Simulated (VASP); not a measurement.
# ZrB2 (P4/mmm) in VASP: further runs

Runs on ZrB2. Level: PBE. Tasks: relaxation of cell and atoms.

All numbers are computed with VASP 6.6.1; they aren't measurements. Logs are shortened: lines on timing, memory, paths and dates and some standing lists are left out, and cuts for length are marked.

## 1. The cell of the first run

It takes space group P4/mmm (No. 123, tetragonal). Conventional cell: a = 3.701 Å, b = 3.701 Å, c = 2.276 Å, α = 90.00°, β = 90.00°, γ = 90.00°. Zr (site symmetry 4/mmm) has 8 B at 2.17 Å and 2 Zr at 2.28 Å within 2.9 Å. Within 2.9 Å of B (site symmetry mmm) lie 4 Zr at 2.17 Å and 6 B at 2.28 to 2.62 Å.

The cell was generated, and may not be a known phase.

## 2. Relaxation of cell and atoms, PBE

INCAR

```
SYSTEM = ZrB2
ALGO = Normal
EDIFF = 1E-7
EDIFFG = -0.08
ENCUT = 500
GGA = PE
GGA_COMPAT = .FALSE.
IBRION = 2
ISIF = 3
ISMEAR = 0
LASPH = .TRUE.
LCHARG = .FALSE.
LREAL = .FALSE.
LWAVE = .FALSE.
NELM = 120
NELMIN = 4
NSW = 36
PREC = Accurate
SIGMA = 0.2
```

KPOINTS

```
k-points
0
G
  5 5 8
  0 0 0
```

POSCAR

```
ZrB2
1.0
    3.7010596000      0.0000000000      0.0000000000
    0.0000000000      3.7010596000      0.0000000000
    0.0000000000      0.0000000000      2.2757167300
Zr B
1 2
Direct
    0.0000000000      0.0000000000      0.0000000000
    0.5000000000      0.0000000000      0.5000000000
    0.0000000000      0.5000000000      0.5000000000
```

Potentials or basis: VASP PAW PBE potentials, release 64 (Zr_sv, B).

The run is started by

```bash
$ cat potpaw_PBE.64/Zr_sv/POTCAR potpaw_PBE.64/B/POTCAR > POTCAR
$ mpirun -np 1 vasp_std > vasp.out
```

OUTCAR:

```text
SYSTEM = ZrB2
   EDIFF = 1E-7
   EDIFFG = -0.08
   ENCUT = 500
   GGA = PE
   IBRION = 2
   ISIF = 3
   ISMEAR = 0
   LASPH = .TRUE.
   LREAL = .FALSE.
   NELM = 120
   NELMIN = 4
   NSW = 36
   PREC = Accurate

 ion  position               nearest neighbor table
   1  0.000  0.000  0.000-   2 2.17   3 2.17   2 2.17   3 2.17   3 2.17   3 2.17   2 2.17   2 2.17

   2  0.500  0.000  0.500-   1 2.17   1 2.17   1 2.17   1 2.17
   3  0.000  0.500  0.500-   1 2.17   1 2.17   1 2.17   1 2.17

  LATTYP: Found a simple tetragonal cell.
 ALAT       =     3.7010596000
 C/A-ratio  =     0.6148824866

  Lattice vectors:

 A1 = (   3.7010596000,   0.0000000000,   0.0000000000)
 A2 = (   0.0000000000,   3.7010596000,   0.0000000000)
 A3 = (   0.0000000000,   0.0000000000,   2.2757167300)

Analysis of symmetry for initial positions (statically):
=====================================================================
 Subroutine PRICEL returns:
 Original cell was already a primitive cell.

 Routine SETGRP: Setting up the symmetry group for a
 simple tetragonal supercell.

 Subroutine GETGRP returns: Found 16 space group operations
 (whereof 16 operations were pure point group operations)
 out of a pool of 16 trial point group operations.

The static configuration has the point symmetry D_4h.

Analysis of symmetry for dynamics (positions and initial velocities):
=====================================================================
 Subroutine PRICEL returns:
 Original cell was already a primitive cell.

 Routine SETGRP: Setting up the symmetry group for a
 simple tetragonal supercell.

 Subroutine GETGRP returns: Found 16 space group operations
 (whereof 16 operations were pure point group operations)
 out of a pool of 16 trial point group operations.

The dynamic configuration has the point symmetry D_4h.

 Subroutine INISYM returns: Found 16 space group operations
 (whereof 16 operations are pure point group operations),
 and found     1 'primitive' translations

----------------------------------------------------------------------------------------

                                     Primitive cell

  volume of cell :      31.1724

  direct lattice vectors                    reciprocal lattice vectors
     3.701059600  0.000000000  0.000000000     0.270192893  0.000000000  0.000000000
     0.000000000  3.701059600  0.000000000     0.000000000  0.270192893  0.000000000
     0.000000000  0.000000000  2.275716730     0.000000000  0.000000000  0.439422001

  length of vectors
     3.701059600  3.701059600  2.275716730     0.270192893  0.270192893  0.439422001

  position of ions in fractional coordinates (direct lattice)
     0.000000000  0.000000000  0.000000000
     0.500000000  0.000000000  0.500000000
     0.000000000  0.500000000  0.500000000

  ion indices of the primitive-cell ions
   primitive index   ion index
                 1           1
                 2           2
                 3           3

----------------------------------------------------------------------------------------

 KPOINTS: k-points

Automatic generation of k-mesh.
 Grid dimensions read from file:
 generate k-points for:    5    5    8

 Generating k-lattice:

  Cartesian coordinates                     Fractional coordinates (reciprocal lattice)
     0.054038579  0.000000000  0.000000000     0.200000000  0.000000000  0.000000000
     0.000000000  0.054038579  0.000000000     0.000000000  0.200000000  0.000000000
     0.000000000  0.000000000  0.054927750     0.000000000  0.000000000  0.125000000

  Length of vectors
     0.054038579  0.054038579  0.054927750

  Shift w.r.t. Gamma in fractional coordinates (k-lattice)
     0.000000000  0.000000000  0.000000000

 Subroutine IBZKPT returns following result:
 ===========================================

 Found     30 irreducible k-points:

 Following reciprocal coordinates:
            Coordinates               Weight
  0.000000  0.000000  0.000000      1.000000
  0.200000  0.000000  0.000000      4.000000
  0.400000  0.000000  0.000000      4.000000
  0.200000  0.200000  0.000000      4.000000
  0.400000  0.200000  0.000000      8.000000
  0.400000  0.400000  0.000000      4.000000
[... 16 lines left out ...]
  0.400000  0.200000  0.375000     16.000000
  0.400000  0.400000  0.375000      8.000000
 [... further k-points ...]
   k-points           NKPTS =     30   k-points in BZ     NKDIM =     30   number of bands    NBANDS=     13
   number of dos      NEDOS =    301   number of ions     NIONS =      3
   total plane-waves  NPLWV =  14112
   dimension x,y,z NGX =    28 NGY =   28 NGZ =   18
   dimension x,y,z NGXF=    56 NGYF=   56 NGZF=   36
   ions per type =               1   2
   NGX,Y,Z   is equivalent  to a cutoff of  12.58, 12.58, 13.15 a.u.
   NGXF,Y,Z  is equivalent  to a cutoff of  25.15, 25.15, 26.30 a.u.
 SYSTEM =  ZrB2
   PREC   = accura    normal or accurate (medium, high low for compatibility)
   ISTART =      0    job   : 0-new  1-cont  2-samecut
   ICHARG =      2    charge: 1-file 2-atom 10-const
   ISPIN  =      1    spin polarized calculation?
   LNONCOLLINEAR =      F non collinear calculations
   LSORBIT =      F    spin-orbit coupling
   LASPH  =      T    aspherical Exc in radial PAW
   ENCUT  =  500.0 eV  36.75 Ry    6.06 a.u.   6.75  6.75  4.15*2*pi/ulx,y,z
   NELM   =    120;   NELMIN=  4; NELMDL= -5     # of ELM steps
   EDIFF  = 0.1E-06   stopping-criterion for ELM
   LREAL  =      F    real-space projection
   EDIFFG = -.8E-01   stopping-criterion for IOM
   NSW    =     36    number of steps for IOM
   IBRION =      2    ionic relax: 0-MD 1-quasi-New 2-CG
   NFREE  =      1    steps in history (QN), initial steepest desc. (CG)
   ISIF   =      3    stress and relaxation
   ISYM   =      2    0-nonsym 1-usesym 2-fastsym
   POTIM  = 0.5000    time-step for ionic-motion
   TEBEG  =    0.0;   TEEND  =   0.0 temperature during run
   PSTRESS=    0.0 pullay stress
   NELECT =      18.0000    total number of electrons
   NUPDOWN=      -1.0000    fix difference up-down
   EMIN   =  10.00;   EMAX   =-10.00  energy-range for DOS
   EFERMI =   0.00;   METHOD = LEGACY
   ISMEAR =     0;   SIGMA  =   0.20  broadening in eV -4-tet -1-fermi 0-gaus
   EFERMI_NEDOS =   21; number of points for ismear=-14 and -15
   IALGO  =     38    algorithm
   IMIX   =      4    mixing-type and parameters
     AMIX     =   0.40;   BMIX     =  1.00
     AMIX_MAG =   1.60;   BMIX_MAG =  1.00
  volume/ion in A,a.u.               =      10.39        70.12
  Fermi-wavevector in a.u.,A,eV,Ry     =   1.363250  2.576169 25.285760  1.858451
  Thomas-Fermi vector in A             =   2.489669
   LORBIT       =      0    0 simple, 1 ext, 2 COOP (PROOUT), +10 PAW based schemes
   GGA     = PE    functional components
   LHFCALC =     F    Hartree Fock is set to
   AEXX    =    0.0000 exact exchange contribution
   IVDW    =     0    specifies the selected vdW correction
   LEPSILON=     F    determine dielectric tensor
   LRPA    =     F    only Hartree local field effects (RPA)
 conjugate gradient relaxation of ions
 non-spin polarized calculation
 Gauss-broadening in eV      SIGMA  =   0.20
  energy-cutoff  :      500.00
  volume of cell :       31.17
 maximum number of plane-waves:       808
 NGX is ok and might be reduce to    28
   NGX = 13   NGY = 13   NGZ =  9

--------------------------------------- Ionic step        1  -------------------------------------------

 number of electron      18.0000000 magnetization

 Free energy of the ion-electron system (eV)
  ---------------------------------------------------
  ext. energy  EPLUGINS =         0.00000000
  ---------------------------------------------------
  free energy    TOTEN  =       -15.36090054 eV

  energy without entropy =      -15.34581230  energy(sigma->0) =      -15.35335642

------------------------ aborting loop because EDIFF is reached ----------------------------------------

  FORCE on cell =-STRESS in cart. coord.  units (eV):
  Direction    XX          YY          ZZ          XY          YZ          ZX
  --------------------------------------------------------------------------------------
  -------------------------------------------------------------------------------------
  Total       14.7464944     14.7464944     23.4687697      0.0000000     -0.0000000     -0.0000000
  in kB      757.9298506    757.9298506   1206.2311695      0.0000000     -0.0000000     -0.0000000
  external PRESSURE =     907.3636236 kB  Pullay stress =       0.0000000 kB
[... 22 lines left out ...]
  energy  without entropy=      -15.3458122979  energy(sigma->0) =      -15.35335642

--------------------------------------- Ionic step        2  -------------------------------------------

 number of electron      18.0000002 magnetization

 E-fermi :   2.6733     XC(G=0):  -8.9460

 val. band max:        2.6416051253   @ k =   0.2000   0.0000   0.0000
 cond. band min:       2.6733907042   @ k =   0.2000   0.0000   0.3750
 fundamental gap:      0.0317855789
 Fermi energy:         2.6733391398

 k-point     1 :       0.0000    0.0000    0.0000
  band No.  band energies     occupation
      1     -46.4329      2.00000
      2     -24.4150      2.00000
      3     -24.4150      2.00000
      4     -24.0682      2.00000
      5      -4.9019      2.00000
      6      -2.3070      2.00000
      7       1.9460      2.00000
      8       2.0124      2.00000
      9       2.0124      2.00000
     10       4.2601      0.00000
     11       5.6165      0.00000
     12       5.6165      0.00000
     13       5.8118      0.00000
[... 435 lines left out ...]
  FREE ENERGIE OF THE ION-ELECTRON SYSTEM (eV)
  ---------------------------------------------------
  free  energy   TOTEN  =       -18.7655755038 eV

  energy  without entropy=      -18.7251125352  energy(sigma->0) =      -18.74534402

[... ionic steps 4 to 10 ...]

--------------------------------------- Ionic step       11  -------------------------------------------

 number of electron      17.9999998 magnetization

------------------------ aborting loop because EDIFF is reached ----------------------------------------

  FORCE on cell =-STRESS in cart. coord.  units (eV):
  Direction    XX          YY          ZZ          XY          YZ          ZX
  --------------------------------------------------------------------------------------
  -------------------------------------------------------------------------------------
  Total        3.3456236      3.3456236      2.6421989      0.0000000      0.0000000     -0.0000000
  in kB      160.1996837    160.1996837    126.5173506      0.0000000      0.0000000     -0.0000000
  external PRESSURE =     148.9722393 kB  Pullay stress =       0.0000000 kB
[... 59 lines left out ...]
  energy  without entropy=      -20.8243657551  energy(sigma->0) =      -20.83831223

--------------------------------------- Ionic step       13  -------------------------------------------

 number of electron      17.9999999 magnetization

 Free energy of the ion-electron system (eV)
  ---------------------------------------------------
  ext. energy  EPLUGINS =         0.00000000
  ---------------------------------------------------
  free energy    TOTEN  =       -20.85234025 eV

  energy without entropy =      -20.82456852  energy(sigma->0) =      -20.83845439

 E-fermi :   7.5475     XC(G=0): -11.5518

 val. band max:        7.4754419100   @ k =   0.4000   0.2000   0.0000
 cond. band min:       7.5488883583   @ k =   0.0000   0.0000   0.1250
 fundamental gap:      0.0734464483
 Fermi energy:         7.5475181605

 k-point     1 :       0.0000    0.0000    0.0000
  band No.  band energies     occupation
      1     -40.0054      2.00000
      2     -18.2076      2.00000
      3     -17.8181      2.00000
      4     -17.8181      2.00000
      5      -3.1116      2.00000
      6       5.2917      2.00000
      7       6.2146      2.00000
      8       7.0546      1.99951
      9       7.3371      1.86323
     10       7.3371      1.86323
     11      11.0511      0.00000
     12      11.0511      0.00000
     13      12.2396      0.00000
[... 398 lines left out ...]
  FREE ENERGIE OF THE ION-ELECTRON SYSTEM (eV)
  ---------------------------------------------------
  free  energy   TOTEN  =       -20.8523402494 eV

  energy  without entropy=      -20.8245685208  energy(sigma->0) =      -20.83845439

 reached required accuracy - stopping structural energy minimisation
```

Wall time 2.2 min (1 thread of Intel Xeon 8481C, shared host); peak memory 0.15 GiB.

Results:

| Quantity | Value |
| --- | --- |
| Free energy | -20.8523 eV |
| Relaxed volume | 12.24 Å³/atom |
| Relaxed cell | a = 3.146 Å, b = 3.146 Å, c = 3.709 Å, α = 90.00°, β = 90.00°, γ = 90.00° |
| Space group after relaxing (to 0.1 Å) | P4/mmm (No. 123) |
| Energy gained by relaxing | 1830.5 meV/atom |
| Ionic steps | 13 |
| Pressure after relaxing | -0.3 GPa |
| Band gap on the k mesh | zero (bands 9 and 10 overlap by 2.56 eV) |

Step by step:
```csv
step,energy change (eV),largest force (eV/Å),pressure (GPa),volume (Å³)
1,0.0000,0.0000,90.74,31.17
2,-1.8693,0.0000,-20.81,65.72
3,-3.4047,0.0000,-1.41,47.34
4,-3.4041,0.0000,-2.25,47.70
5,-3.6971,0.0000,-3.74,47.13
6,-4.4793,0.0000,-6.63,44.44
7,-5.0983,0.0000,-7.10,35.69
8,-5.2515,0.0000,-9.68,41.23
9,-5.4131,0.0000,-9.45,38.34
10,-5.3979,0.0000,-9.72,39.71
11,-5.3443,0.0000,14.90,33.46
12,-5.4914,0.0000,-0.62,36.78
13,-5.4914,0.0000,-0.35,36.71
```

Final structure:
```
CELL_PARAMETERS angstrom
3.14603 0.00000 0.00000
0.00000 3.14603 0.00000
0.00000 0.00000 3.70861
ATOMIC_POSITIONS crystal
Zr 0.00000 0.00000 0.00000
B 0.50000 0.00000 0.50000
B 0.00000 0.50000 0.50000
```

Caveat: the volume moved by over 15 % at a fixed basis, so the end points are rough.

## 3. Relaxation of cell and atoms, PBE

This run uses another cell than the first one, of 11.16 Å³/atom.

INCAR

```
SYSTEM = ZrB2
PREC     = Accurate       ! precision mode
ENCUT    = 500            ! plane-wave cutoff, eV
EDIFF    = 1E-7           ! SCF threshold, eV
ISMEAR   = 0              ! smearing method
SIGMA    = 0.2            ! smearing width, eV
LREAL    = .False.        ! projectors in reciprocal space
LASPH    = .True.         ! aspherical terms in the spheres
NELM     = 120            ! most SCF steps
ALGO     = Normal         ! electronic algorithm
ISIF     = 3              ! what is computed and relaxed
LWAVE    = .False.        ! write WAVECAR
LCHARG   = .False.        ! write CHGCAR
GGA      = PE             ! functional
IBRION   = 2              ! ionic algorithm
NSW      = 36             ! ionic steps
EDIFFG   = -0.08          ! ionic threshold
GGA_COMPAT= .False.      
NELMIN   = 4
```

KPOINTS

```
Automatic mesh
0
Gamma
  8 8 4
  0 0 0
```

POSCAR

```
ZrB2
1.0
    2.5167706600      0.0000000000      0.0000000000
    0.0000000000      2.5167706600      0.0000000000
    0.0000000000      0.0000000000      5.2851842200
Zr B
1 2
Direct
    0.5000000000      0.5000000000      0.5000000000
    0.0000000000      0.0000000000      0.5000000000
    0.0000000000      0.0000000000      0.0000000000
```

Potentials or basis: VASP PAW PBE potentials, release 64 (Zr_sv, B).

The run is started by

```bash
$ cat potpaw_PBE.64/Zr_sv/POTCAR potpaw_PBE.64/B/POTCAR > POTCAR
$ mpirun -np 1 vasp_std > vasp.out
```

Run time: 2.8 min. Hardware: 1 thread of Intel Xeon 8481C, shared host; peak memory 0.16 GiB.

It converged, with:

| Item | Value |
| --- | --- |
| Free energy | -22.7544 eV |
| Relaxed volume | 12.17 Å³/atom |
| Relaxed cell | a = 3.381 Å, b = 3.381 Å, c = 3.193 Å, α = 90.00°, β = 90.00°, γ = 90.00° |
| Space group after relaxing (to 0.1 Å) | P4/mmm (No. 123) |
| Pressure after relaxing | 0.1 GPa |
| Band gap on the k mesh | zero (bands 9 and 10 overlap by 2.01 eV) |

Stress tensor (GPa, compression positive):
```
0.00 0.00 0.00
0.00 0.00 0.00
0.00 0.00 0.33
```

Final structure:
```xyz
3
Lattice="3.3812 0.0000 0.0000 0.0000 3.3812 0.0000 0.0000 0.0000 3.1933" Properties=species:S:1:pos:R:3 pbc="T T T"
Zr    1.6906    1.6906    1.5966
B     0.0000    0.0000    1.5966
B     0.0000    0.0000    0.0000
```

Levels at points of the mesh, in eV from the Fermi level:
```
           k point  band 6  band 7  band 8  band 9  band 10  band 11  band 12  band 13
(0.00, 0.00, 0.00)   -4.09   -2.14   -1.59   -1.35    -1.35     2.48     3.62     3.62
(0.50, 0.00, 0.00)   -6.21   -4.42   -3.64   -1.36     3.83     3.95     3.99     4.72
(0.50, 0.50, 0.00)   -3.76   -3.76   -3.74   -0.85     2.11     2.11     3.33     4.72
(0.00, 0.00, 0.50)   -8.34   -0.69   -0.63   -0.63     1.83     1.83     2.85     4.21
(0.50, 0.00, 0.50)   -7.33   -3.68   -2.00   -1.77     1.60     2.24     2.28     4.32
(0.50, 0.50, 0.50)   -7.01   -3.66   -3.66   -0.15    -0.15     4.90     4.97     5.27
```

Caveat: a cell axis changed by over 15 % at a fixed basis, so the end point is rough.

The gap in the log of VASP goes by the Fermi energy; the results here count the filled bands.